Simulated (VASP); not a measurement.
# TaN (Cm) in VASP: single point with LDA

Aim: the single point of TaN with LDA.

All numbers are computed with VASP 6.6.1; they aren't measurements. Logs are shortened: lines on timing, memory, paths and dates and some standing lists are left out, and cuts for length are marked.

### 1 The cell of the first run

The structure is monoclinic, space group Cm (No. 8). Conventional cell: a = 4.348 Å, b = 4.348 Å, c = 3.074 Å, α = 90.00°, β = 135.00°, γ = 90.00°. Ta (site symmetry m) has 6 N at 2.04 to 2.31 Å within 2.7 Å. N (site symmetry m) has 6 Ta at 2.04 to 2.31 Å within 2.7 Å.

### 2 Single point, LDA (atoms displaced along several vibrational modes)

INCAR

```
ALGO = Normal
EDIFF = 1E-6
ENCUT = 700
GGA = CA
GGA_COMPAT = F
ISIF = 2
ISMEAR = 0
LASPH = T
LCHARG = F
LREAL = F
LWAVE = F
NBANDS = 16
NELM = 120
PREC = Accurate
SIGMA = 0.15
```

KPOINTS

```
k-points
0
Gamma
  18 18 18
```

POSCAR

```
TaN
1.0
    0.0000000000      2.1738356505      2.1738356505
    2.1738356505      0.0000000000      2.1738356505
    2.1738356505      2.1738356505      0.0000000000
Ta N
1 1
Direct
    0.4989139126      0.5032582621      0.5010860874
    0.0140304995     -0.0420914985     -0.0140304995
```

Potentials or basis: VASP PAW LDA potentials, release 64 (Ta_sv_GW, N).

Started as:

```
$ cat potpaw_LDA.64/Ta_sv_GW/POTCAR potpaw_LDA.64/N/POTCAR > POTCAR
$ mpirun -np 1 vasp_std > vasp.out
```

OUTCAR:

```text
EDIFF = 1E-6
   ENCUT = 700
   GGA = CA
   ISIF = 2
   ISMEAR = 0
   LASPH = T
   LREAL = F
   NELM = 120
   PREC = Accurate

 ion  position               nearest neighbor table
   1  0.499  0.503  0.501-   2 2.04   2 2.11   2 2.18   2 2.18   2 2.24   2 2.31
   2  0.014  0.958  0.986-   1 2.04   1 2.11   1 2.18   1 2.18   1 2.24   1 2.31

  LATTYP: Found a face centered cubic cell.
 ALAT       =     4.3476713010

  Lattice vectors:

 A1 = (   0.0000000000,   2.1738356505,   2.1738356505)
 A2 = (   2.1738356505,   0.0000000000,   2.1738356505)
 A3 = (   2.1738356505,   2.1738356505,   0.0000000000)

Analysis of symmetry for initial positions (statically):
=====================================================================
 Subroutine PRICEL returns:
 Original cell was already a primitive cell.

 Routine SETGRP: Setting up the symmetry group for a
 face centered cubic supercell.

 Subroutine GETGRP returns: Found  2 space group operations
 (whereof  2 operations were pure point group operations)
 out of a pool of 48 trial point group operations.

The static configuration has the point symmetry C_1h.

Analysis of symmetry for dynamics (positions and initial velocities):
=====================================================================
 Subroutine PRICEL returns:
 Original cell was already a primitive cell.

 Routine SETGRP: Setting up the symmetry group for a
 face centered cubic supercell.

 Subroutine GETGRP returns: Found  2 space group operations
 (whereof  2 operations were pure point group operations)
 out of a pool of 48 trial point group operations.

The dynamic configuration has the point symmetry C_1h.

 Subroutine INISYM returns: Found  2 space group operations
 (whereof  2 operations are pure point group operations),
 and found     1 'primitive' translations

----------------------------------------------------------------------------------------

                                     Primitive cell

  volume of cell :      20.5452

  direct lattice vectors                    reciprocal lattice vectors
     0.000000000  2.173835651  2.173835651    -0.230008188  0.230008188  0.230008188
     2.173835651  0.000000000  2.173835651     0.230008188 -0.230008188  0.230008188
     2.173835651  2.173835651  0.000000000     0.230008188  0.230008188 -0.230008188

  length of vectors
     3.074267859  3.074267859  3.074267859     0.398385869  0.398385869  0.398385869

  position of ions in fractional coordinates (direct lattice)
     0.498913913  0.503258262  0.501086087
     0.014030500  0.957908502  0.985969500

  ion indices of the primitive-cell ions
   primitive index   ion index
                 1           1
                 2           2

----------------------------------------------------------------------------------------

 KPOINTS: k-points

Automatic generation of k-mesh.
 Grid dimensions read from file:
 generate k-points for:   18   18   18

 Generating k-lattice:

  Cartesian coordinates                     Fractional coordinates (reciprocal lattice)
    -0.012778233  0.012778233  0.012778233     0.055555556  0.000000000  0.000000000
     0.012778233 -0.012778233  0.012778233     0.000000000  0.055555556  0.000000000
     0.012778233  0.012778233 -0.012778233     0.000000000  0.000000000  0.055555556

  Length of vectors
     0.022132548  0.022132548  0.022132548

  Shift w.r.t. Gamma in fractional coordinates (k-lattice)
     0.000000000  0.000000000  0.000000000

 Subroutine IBZKPT returns following result:
 ===========================================

 Found   1550 irreducible k-points:

 Following reciprocal coordinates:
            Coordinates               Weight
  0.000000  0.000000  0.000000      1.000000
  0.055556  0.000000  0.000000      4.000000
  0.000000  0.055556  0.000000      4.000000
  0.111111  0.000000  0.000000      4.000000
  0.000000  0.111111  0.000000      4.000000
  0.166667  0.000000  0.000000      4.000000
[... 16 lines left out ...]
  0.111111  0.055556  0.000000      4.000000
  0.000000  0.111111  0.055556      4.000000
 [... further k-points ...]
   k-points           NKPTS =   1550   k-points in BZ     NKDIM =   1550   number of bands    NBANDS=     16
   number of dos      NEDOS =    301   number of ions     NIONS =      2
   total plane-waves  NPLWV =  21952
   dimension x,y,z NGX =    28 NGY =   28 NGZ =   28
   dimension x,y,z NGXF=    56 NGYF=   56 NGZF=   56
   ions per type =               1   1
   NGX,Y,Z   is equivalent  to a cutoff of  15.14, 15.14, 15.14 a.u.
   NGXF,Y,Z  is equivalent  to a cutoff of  30.28, 30.28, 30.28 a.u.
 SYSTEM =  unknown system
   PREC   = accura    normal or accurate (medium, high low for compatibility)
   ISTART =      0    job   : 0-new  1-cont  2-samecut
   ICHARG =      2    charge: 1-file 2-atom 10-const
   ISPIN  =      1    spin polarized calculation?
   LNONCOLLINEAR =      F non collinear calculations
   LSORBIT =      F    spin-orbit coupling
   LASPH  =      T    aspherical Exc in radial PAW
   ENCUT  =  700.0 eV  51.45 Ry    7.17 a.u.   6.63  6.63  6.63*2*pi/ulx,y,z
   NELM   =    120;   NELMIN=  2; NELMDL= -5     # of ELM steps
   EDIFF  = 0.1E-05   stopping-criterion for ELM
   LREAL  =      F    real-space projection
   EDIFFG = 0.1E-04   stopping-criterion for IOM
   NSW    =      0    number of steps for IOM
   IBRION =     -1    ionic relax: 0-MD 1-quasi-New 2-CG
   NFREE  =      0    steps in history (QN), initial steepest desc. (CG)
   ISIF   =      2    stress and relaxation
   ISYM   =      2    0-nonsym 1-usesym 2-fastsym
   POTIM  = 0.5000    time-step for ionic-motion
   TEBEG  =    0.0;   TEEND  =   0.0 temperature during run
   PSTRESS=    0.0 pullay stress
   NELECT =      18.0000    total number of electrons
   NUPDOWN=      -1.0000    fix difference up-down
   EMIN   =  10.00;   EMAX   =-10.00  energy-range for DOS
   EFERMI =   0.00;   METHOD = LEGACY
   ISMEAR =     0;   SIGMA  =   0.15  broadening in eV -4-tet -1-fermi 0-gaus
   EFERMI_NEDOS =   21; number of points for ismear=-14 and -15
   IALGO  =     38    algorithm
   IMIX   =      4    mixing-type and parameters
     AMIX     =   0.40;   BMIX     =  1.00
     AMIX_MAG =   1.60;   BMIX_MAG =  1.00
  volume/ion in A,a.u.               =      10.27        69.32
  Fermi-wavevector in a.u.,A,eV,Ry     =   1.566495  2.960246 33.387418  2.453906
  Thomas-Fermi vector in A             =   2.668814
   LORBIT       =      0    0 simple, 1 ext, 2 COOP (PROOUT), +10 PAW based schemes
   GGA     = CA    functional components
   LHFCALC =     F    Hartree Fock is set to
   AEXX    =    0.0000 exact exchange contribution
   IVDW    =     0    specifies the selected vdW correction
   LEPSILON=     F    determine dielectric tensor
   LRPA    =     F    only Hartree local field effects (RPA)
 non-spin polarized calculation
 Gauss-broadening in eV      SIGMA  =   0.15
  energy-cutoff  :      700.00
  volume of cell :       20.55
 maximum number of plane-waves:       889
   NGX = 13   NGY = 13   NGZ = 13

 number of electron      18.0000000 magnetization

 Free energy of the ion-electron system (eV)
  ---------------------------------------------------
  ext. energy  EPLUGINS =         0.00000000
  ---------------------------------------------------
  free energy    TOTEN  =       -26.57385726 eV

  energy without entropy =      -26.56507781  energy(sigma->0) =      -26.56946754

 E-fermi :  13.9711     XC(G=0): -14.2529

 val. band max:       13.9688795092   @ k =   0.0556  -0.1667  -0.1111
 cond. band min:      13.9715004762   @ k =   0.1111   0.0000   0.2222
 fundamental gap:      0.0026209671
 Fermi energy:        13.9710730211

 k-point     1 :       0.0000    0.0000    0.0000
  band No.  band energies     occupation
      1     -55.0016      2.00000
      2     -21.4393      2.00000
      3     -21.4204      2.00000
      4     -21.4166      2.00000
      5      -4.8421      2.00000
      6       9.5558      2.00000
[... 8 lines left out ...]
     15      23.2186      0.00000
     16      38.3658      0.00000

 k-point     2 :       0.0556    0.0000    0.0000
  band No.  band energies     occupation
      1     -54.9996      2.00000
      2     -21.4649      2.00000
      3     -21.4291      2.00000
      4     -21.4213      2.00000
      5      -4.7603      2.00000
      6       9.0539      2.00000
[... 8 lines left out ...]
     15      23.4593      0.00000
     16      37.3708      0.00000

 k-point     3 :       0.0000    0.0556    0.0000
  band No.  band energies     occupation
      1     -54.9996      2.00000
      2     -21.4604      2.00000
      3     -21.4337      2.00000
      4     -21.4208      2.00000
      5      -4.7611      2.00000
      6       9.1295      2.00000
[... 8 lines left out ...]
     15      23.4615      0.00000
     16      37.2401      0.00000

 k-point     4 :       0.1111    0.0000    0.0000
  band No.  band energies     occupation
      1     -54.9936      2.00000
      2     -21.5564      2.00000
      3     -21.4398      2.00000
      4     -21.4300      2.00000
      5      -4.5223      2.00000
      6       8.2765      2.00000
[... 8 lines left out ...]
     15      24.1417      0.00000
     16      35.4151      0.00000
[... 324 lines left out ...]
 k-point    22 :       0.0556    0.0000    0.0556
  band No.  band energies     occupation
      1     -54.9989      2.00000
      2     -21.4547      2.00000
      3     -21.4434      2.00000
      4     -21.4296      2.00000
      5      -4.7356      2.00000
      6       8.8675      2.00000
[... 8 lines left out ...]
     15      23.5396      0.00000
     16      37.1387      0.00000

 k-point    23 :       0.1111    0.0556    0.0000
  band No.  band energies     occupation
      1     -54.9942      2.00000
      2     -21.5288      2.00000
      3     -21.4519      2.00000
      4     -21.4338      2.00000
      5      -4.5531      2.00000
      6       8.2569      2.00000
[... 8 lines left out ...]
     15      24.0713      0.00000
     16      35.6753      0.00000

 k-point    24 :       0.0000    0.1111    0.0556
  band No.  band energies     occupation
      1     -54.9942      2.00000
      2     -21.5325      2.00000
      3     -21.4436      2.00000
      4     -21.4379      2.00000
      5      -4.5527      2.00000
      6       8.3676      2.00000
[... 8 lines left out ...]
     15      24.0778      0.00000
     16      35.5906      0.00000

 [... further k-points ...]
[... 5 lines left out ...]
  --------------------------------------------------------------------------------------
  -------------------------------------------------------------------------------------
  Total        1.4023712      0.1619875      0.4836605      0.0000000      0.0000000     -0.1575890
  in kB      109.3612449     12.6322860     37.7173414      0.0000000      0.0000000    -12.2892781
  external PRESSURE =      53.2369574 kB  Pullay stress =       0.0000000 kB

 VOLUME and BASIS-vectors are now :
 -----------------------------------------------------------------------------
  energy-cutoff  :      700.00
  volume of cell :       20.55
      direct lattice vectors                 reciprocal lattice vectors
     0.000000000  2.173835651  2.173835651    -0.230008188  0.230008188  0.230008188
     2.173835651  0.000000000  2.173835651     0.230008188 -0.230008188  0.230008188
     2.173835651  2.173835651  0.000000000     0.230008188  0.230008188 -0.230008188

 POSITION                                       TOTAL-FORCE (eV/Angst)
 -----------------------------------------------------------------------------------
      2.18328      2.17384      2.17856        -1.345831      0.000000     -0.636587
      4.22567      2.17384      2.11284         1.345831      0.000000      0.636587
 -----------------------------------------------------------------------------------
    total drift:                               -0.000070      0.000000     -0.000074

  FREE ENERGIE OF THE ION-ELECTRON SYSTEM (eV)
  ---------------------------------------------------
  free  energy   TOTEN  =       -26.5738572649 eV

  energy  without entropy=      -26.5650778110  energy(sigma->0) =      -26.56946754
```

Run time: 13 min. Hardware: 1 thread of Intel Xeon Platinum 8259CL at 2.50GHz (Skylake/Cascade Lake), shared host; peak memory 0.9 GiB.

What came out:

```
Free energy            : -26.5739 eV
Pressure               : 5.3 GPa
Largest force          : 1.489 eV/Å
Band gap on the k mesh : zero (bands 9 and 10 overlap by 3.71 eV)
```

Forces in eV/Å, atoms in the order of the input:
```
Ta  -1.346  0.000 -0.637
N    1.346  0.000  0.637
```

Stress tensor (GPa, compression positive):
```
10.94  0.00 -1.23
 0.00  1.26  0.00
-1.23  0.00  3.77
```

Caveat: the cell differs from its parent crystal (atoms displaced along several vibrational modes); the stress differs along the axes, from 1 to 11 GPa; spin-orbit coupling is left out, which moves the levels of the heavy elements; forces of over 1 eV/Å act on the atoms, so gaps and moduli don't describe the material at rest.
